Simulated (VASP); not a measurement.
# Re in VASP: single point with RPBE

Aim: the single point of Re with RPBE.

Program: VASP 6.6.1. These are calculated values, not measurements. Logs are shortened: lines on timing, memory, paths and dates and some standing lists are left out, and cuts for length are marked.

**1. The cell of the first run**

The cell holds a single atom in a box, 1 atom: a = 14.000 Å, b = 14.400 Å, c = 14.800 Å, α = 90.00°, β = 90.00°, γ = 90.00°.

**2. Single point, RPBE, collinear spin**

INCAR

```
SYSTEM = Re
ALGO = Normal ; EDIFF = 1E-6
ENCUT = 520 ; GGA = RP
GGA_COMPAT = .False. ; ISIF = 2
ISMEAR = -1 ; ISPIN = 2
ISYM = 0 ; LASPH = .True.
LCHARG = .False. ; LMAXMIX = 4
LORBIT = 11 ; LREAL = .False.
LWAVE = .False. ; MAGMOM = 3
NBANDS = 14 ; NELM = 200
PREC = Accurate ; SIGMA = 0.01
```

KPOINTS

```
k-points
0
Gamma
  1 1 1
  0 0 0
```

POSCAR

```
Re
1.0
   14.0000000000      0.0000000000      0.0000000000
    0.0000000000     14.4000000000      0.0000000000
    0.0000000000      0.0000000000     14.8000000000
Re
1
Direct
    0.5000000000      0.5000000000      0.5000000000
```

Potentials or basis: VASP PAW PBE potentials, release 64 (Re).

Launch:

```
$ cat potpaw_PBE.64/Re/POTCAR > POTCAR
$ mpirun -np 1 vasp_gam > vasp.out
```

OUTCAR:

```text
SYSTEM = Re
   EDIFF = 1E-6
   ENCUT = 520
   GGA = RP
   ISIF = 2
   ISMEAR = -1
   ISPIN = 2
   ISYM = 0
   LASPH = .True.
   LORBIT = 11
   LREAL = .False.
   NELM = 200
   PREC = Accurate

 ion  position               nearest neighbor table
   1  0.500  0.500  0.500-

IMPORTANT INFORMATION: All symmetrisations will be switched off!
NOSYMM: (Re-)initialisation of all symmetry stuff for point group C_1.

----------------------------------------------------------------------------------------

                                     Primitive cell

  volume of cell :    2983.6800

  direct lattice vectors                    reciprocal lattice vectors
    14.000000000  0.000000000  0.000000000     0.071428571  0.000000000  0.000000000
     0.000000000 14.400000000  0.000000000     0.000000000  0.069444444  0.000000000
     0.000000000  0.000000000 14.800000000     0.000000000  0.000000000  0.067567568

  length of vectors
    14.000000000 14.400000000 14.800000000     0.071428571  0.069444444  0.067567568

  position of ions in fractional coordinates (direct lattice)
     0.500000000  0.500000000  0.500000000

  ion indices of the primitive-cell ions
   primitive index   ion index
                 1           1

----------------------------------------------------------------------------------------

 KPOINTS: k-points

Automatic generation of k-mesh.
 Grid dimensions read from file:
 generate k-points for:    1    1    1

 Generating k-lattice:

  Cartesian coordinates                     Fractional coordinates (reciprocal lattice)
     0.071428571  0.000000000  0.000000000     1.000000000  0.000000000  0.000000000
     0.000000000  0.069444444  0.000000000     0.000000000  1.000000000  0.000000000
     0.000000000  0.000000000  0.067567568     0.000000000  0.000000000  1.000000000

  Length of vectors
     0.071428571  0.069444444  0.067567568

  Shift w.r.t. Gamma in fractional coordinates (k-lattice)
     0.000000000  0.000000000  0.000000000

 Subroutine IBZKPT returns following result:
 ===========================================

 Found      1 irreducible k-points:

 Following reciprocal coordinates:
            Coordinates               Weight
  0.000000  0.000000  0.000000      1.000000
   k-points           NKPTS =      1   k-points in BZ     NKDIM =      1   number of bands    NBANDS=     14
   number of dos      NEDOS =    301   number of ions     NIONS =      1
   total plane-waves  NPLWV = ******
   dimension x,y,z NGX =   108 NGY =  108 NGZ =  112
   dimension x,y,z NGXF=   216 NGYF=  216 NGZF=  224
   ions per type =               1
   NGX,Y,Z   is equivalent  to a cutoff of  12.82, 12.47, 12.58 a.u.
   NGXF,Y,Z  is equivalent  to a cutoff of  25.65, 24.94, 25.16 a.u.
 SYSTEM =  Re
   PREC   = accura    normal or accurate (medium, high low for compatibility)
   ISTART =      0    job   : 0-new  1-cont  2-samecut
   ICHARG =      2    charge: 1-file 2-atom 10-const
   ISPIN  =      2    spin polarized calculation?
   LNONCOLLINEAR =      F non collinear calculations
   LSORBIT =      F    spin-orbit coupling
   LASPH  =      T    aspherical Exc in radial PAW
   ENCUT  =  520.0 eV  38.22 Ry    6.18 a.u.  26.03 26.77 27.52*2*pi/ulx,y,z
   NELM   =    200;   NELMIN=  2; NELMDL= -5     # of ELM steps
   EDIFF  = 0.1E-05   stopping-criterion for ELM
   LREAL  =      F    real-space projection
   EDIFFG = 0.1E-04   stopping-criterion for IOM
   NSW    =      0    number of steps for IOM
   IBRION =     -1    ionic relax: 0-MD 1-quasi-New 2-CG
   NFREE  =      0    steps in history (QN), initial steepest desc. (CG)
   ISIF   =      2    stress and relaxation
   ISYM   =      0    0-nonsym 1-usesym 2-fastsym
   POTIM  = 0.5000    time-step for ionic-motion
   TEBEG  =    0.0;   TEEND  =   0.0 temperature during run
   PSTRESS=    0.0 pullay stress
   NELECT =       7.0000    total number of electrons
   NUPDOWN=      -1.0000    fix difference up-down
   EMIN   =  10.00;   EMAX   =-10.00  energy-range for DOS
   EFERMI =   0.00;   METHOD = LEGACY
   ISMEAR =    -1;   SIGMA  =   0.01  broadening in eV -4-tet -1-fermi 0-gaus
   EFERMI_NEDOS =   21; number of points for ismear=-14 and -15
   IALGO  =     38    algorithm
   IMIX   =      4    mixing-type and parameters
     AMIX     =   0.40;   BMIX     =  1.00
     AMIX_MAG =   1.60;   BMIX_MAG =  1.00
  volume/ion in A,a.u.               =    2983.68     20134.87
  Fermi-wavevector in a.u.,A,eV,Ry     =   0.217532  0.411076  0.643831  0.047320
  Thomas-Fermi vector in A             =   0.994525
   LORBIT       =     11    0 simple, 1 ext, 2 COOP (PROOUT), +10 PAW based schemes
   GGA     = RP    functional components
   LHFCALC =     F    Hartree Fock is set to
   AEXX    =    0.0000 exact exchange contribution
   IVDW    =     0    specifies the selected vdW correction
   LEPSILON=     F    determine dielectric tensor
   LRPA    =     F    only Hartree local field effects (RPA)
 spin polarized calculation
  energy-cutoff  :      520.00
  volume of cell :     2983.68
 maximum number of plane-waves:     40220
 NGX is ok and might be reduce to   108

 number of electron       7.0000000 magnetization       5.0000307

 Free energy of the ion-electron system (eV)
  ---------------------------------------------------
  ext. energy  EPLUGINS =         0.00000000
  ---------------------------------------------------
  free energy    TOTEN  =        -4.76001135 eV

  energy without entropy =       -4.76001135  energy(sigma->0) =       -4.76001135

 E-fermi :  -4.3648     XC(G=0):  -0.4151

 val. band max:       -4.6138250313   @ k =   0.0000   0.0000   0.0000
 cond. band min:      -3.2550632435   @ k =   0.0000   0.0000   0.0000
 fundamental gap:      1.3587617878
 Fermi energy:        -4.3647967692

 spin component 1

 k-point     1 :       0.0000    0.0000    0.0000
  band No.  band energies     occupation
      1      -6.4358      1.00000
      2      -6.3611      1.00000
      3      -6.3611      1.00000
      4      -6.3611      1.00000
      5      -6.3611      1.00000
      6      -6.3611      1.00000
      7      -1.4741      0.00000
      8      -1.4736      0.00000
      9      -1.4729      0.00000
     10      -0.1512      0.00000
     11       0.5796      0.00000
     12       0.6056      0.00000
     13       0.6517      0.00000
     14       0.7380      0.00000
 Fermi energy:        -4.3647967692

 spin component 2

 k-point     1 :       0.0000    0.0000    0.0000
  band No.  band energies     occupation
      1      -4.6138      1.00000
      2      -3.2551      0.00000
      3      -3.2551      0.00000
      4      -3.2550      0.00000
      5      -3.2550      0.00000
      6      -3.2550      0.00000
      7      -0.8327      0.00000
      8      -0.8303      0.00000
      9      -0.8274      0.00000
     10      -0.1569      0.00000
     11       0.5311      0.00000
     12       0.5520      0.00000
     13       0.6983      0.00000
     14       0.7717      0.00000

------------------------ aborting loop because EDIFF is reached ----------------------------------------

  FORCE on cell =-STRESS in cart. coord.  units (eV):
  Direction    XX          YY          ZZ          XY          YZ          ZX
  --------------------------------------------------------------------------------------
  -------------------------------------------------------------------------------------
  Total       -0.0090000     -0.0091277     -0.0089060      0.0000016      0.0000040     -0.0000046
  in kB       -0.0048328     -0.0049014     -0.0047823      0.0000008      0.0000021     -0.0000025
  external PRESSURE =      -0.0048388 kB  Pullay stress =       0.0000000 kB

 VOLUME and BASIS-vectors are now :
 -----------------------------------------------------------------------------
  energy-cutoff  :      520.00
  volume of cell :     2983.68
      direct lattice vectors                 reciprocal lattice vectors
    14.000000000  0.000000000  0.000000000     0.071428571  0.000000000  0.000000000
     0.000000000 14.400000000  0.000000000     0.000000000  0.069444444  0.000000000
     0.000000000  0.000000000 14.800000000     0.000000000  0.000000000  0.067567568

 POSITION                                       TOTAL-FORCE (eV/Angst)
 -----------------------------------------------------------------------------------
      7.00000      7.20000      7.40000         0.000000      0.000000      0.000000
 -----------------------------------------------------------------------------------
    total drift:                                0.000000      0.000000      0.000000

  FREE ENERGIE OF THE ION-ELECTRON SYSTEM (eV)
  ---------------------------------------------------
  free  energy   TOTEN  =        -4.7600113450 eV

  energy  without entropy=       -4.7600113450  energy(sigma->0) =       -4.76001135

 total charge

# of ion       s       p       d       tot
------------------------------------------
    1        0.803   0.000   4.337   5.140

 magnetization (x)

# of ion       s       p       d       tot
------------------------------------------
    1        0.090   0.000   4.337   4.427
```

OSZICAR:

```text
N       E                     dE             d eps       ncg     rms          rms(c)
DAV:   1     0.251354117111E+02    0.25135E+02   -0.81804E+02    64   0.217E+02
DAV:   2     0.860357912599E+01   -0.16532E+02   -0.14848E+02   112   0.375E+01
[... 21 lines left out ...]
DAV:  24    -0.475998100444E+01   -0.54244E-04   -0.53991E-07    74   0.416E-03    0.925E-04
DAV:  25    -0.476000068003E+01   -0.19676E-04   -0.19847E-07    56   0.306E-03    0.369E-04
DAV:  26    -0.476000509621E+01   -0.44162E-05   -0.19721E-07    62   0.139E-03    0.206E-04
DAV:  27    -0.476000878782E+01   -0.36916E-05   -0.65269E-08    68   0.149E-03    0.834E-05
DAV:  28    -0.476001106201E+01   -0.22742E-05   -0.40821E-08    62   0.136E-03    0.240E-04
DAV:  29    -0.476001134503E+01   -0.28302E-06   -0.24866E-08    68   0.121E-03
   1 F= -.47600113E+01 E0= -.47600113E+01  d E =-.396451E-11  mag=     5.0000
```

stdout:

```text
POSCAR found type information on POSCAR Re
 POSCAR found :  1 types and       1 ions
 scaLAPACK will be used
 -----------------------------------------------------------------------------
|                                                                             |
|                                                                             |
|     You enforced a specific xc type in the INCAR file but a different       |
|     I HOPE YOU KNOW WHAT YOU ARE DOING!                                     |
|                                                                             |
 -----------------------------------------------------------------------------

 LDA part: xc-table for (Slater+PW92), standard interpolation
 POSCAR, INCAR and KPOINTS ok, starting setup
 FFT: planning ... GRIDC
 FFT: planning ... GRID_SOFT
 FFT: planning ... GRID
 WAVECAR not read
 entering main loop
```

Run time: 13 min. Hardware: 1 thread of Intel Xeon 8481C, shared host; peak memory 2.8 GiB.

Results:

```
Free energy                                           : -4.7600 eV
Pressure                                              : 0.0 GPa
Band gap on the k mesh                                : 1.36 eV
Net moment                                            : 5.00 μB per cell
Site moments                                          : Re +4.43 μB
Valence electrons inside the program's atomic spheres : Re 5.14
```

Levels at points of the mesh, in eV from the valence-band top:
Spin up:
| k point | band 2 | band 3 | band 4 | band 5 | band 6 | band 7 | band 8 | band 9 | band 10 | band 11 |
| --- | --- | --- | --- | --- | --- | --- | --- | --- | --- | --- |
| (0.00, 0.00, 0.00) | -1.75 | -1.75 | -1.75 | -1.75 | -1.75 | 3.14 | 3.14 | 3.14 | 4.46 | 5.19 |
Spin down:
```
           k point  band 1  band 2  band 3  band 4  band 5  band 6
(0.00, 0.00, 0.00)    0.00    1.36    1.36    1.36    1.36    1.36
```

Caveat: the PAW data sets were made with another functional, which shifts forces and pressure a little; spin-orbit coupling is left out, which moves the levels of the heavy elements.
